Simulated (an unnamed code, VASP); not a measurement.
Two plane-wave programs on B

```xyz
4
Lattice="2.5550 0.0000 0.0000 -1.2775 2.2127 0.0000 0.0000 0.0000 6.8985" Properties=species:S:1:pos:R:3 pbc="T T T"
B     0.0000    0.0000    1.7246
B     0.0000    0.0000    5.1739
B     0.0000    1.4751    1.7246
B     1.2775    0.7376    5.1739
```

Alike in both runs: task relaxation of cell and atoms; functional PBE; k mesh 15 × 15 × 5; occupations fermi-dirac, width 0.05 eV; no spin polarisation.

|  | VASP | unnamed code |
| --- | --- | --- |
| version | VASP 6.6.1 | unnamed code |
| potentials or method | VASP PAW PBE potentials, release 64 (B) | PAW with the unnamed code's default frozen-core files, scalar-relativistic |
| plane-wave cutoff (eV) | 600 | 420 |
| valence electrons in the cell | 12 | 12 |

The unnamed code gave:

| Item | Value |
| --- | --- |
| relaxed volume (Å³/atom) | 7.85 |
| relaxed cell length with the largest relative difference (Å) | 4.043 |

Question: Which values does VASP return?

Answer: Relaxed volume (Å³/atom): 7.85; relaxed cell length with the largest relative difference (Å): 4.044.

Noted on VASP's run: the volume moved by over 15 %.

How long it took:

|  | VASP | unnamed code |
| --- | --- | --- |
| wall time | not given | 27 s |
| run on | 1 core | 1 thread |
| processor | Intel Xeon 6975P-C (Granite Rapids) | Arm Neoverse V1 |
| launch command | `mpirun -np 1 vasp_std > vasp.out` | `dft run input.yaml --threads 1 --pin off --max-ram 3072MiB --backend cpu --events-out ev --progress --plain --runs-dir out` |

Each run was timed once on a shared host, so it is rough. The unnamed code's time covers its whole relaxation, of 17 steps. The unnamed code was a development build. These times show the scale of the cost.
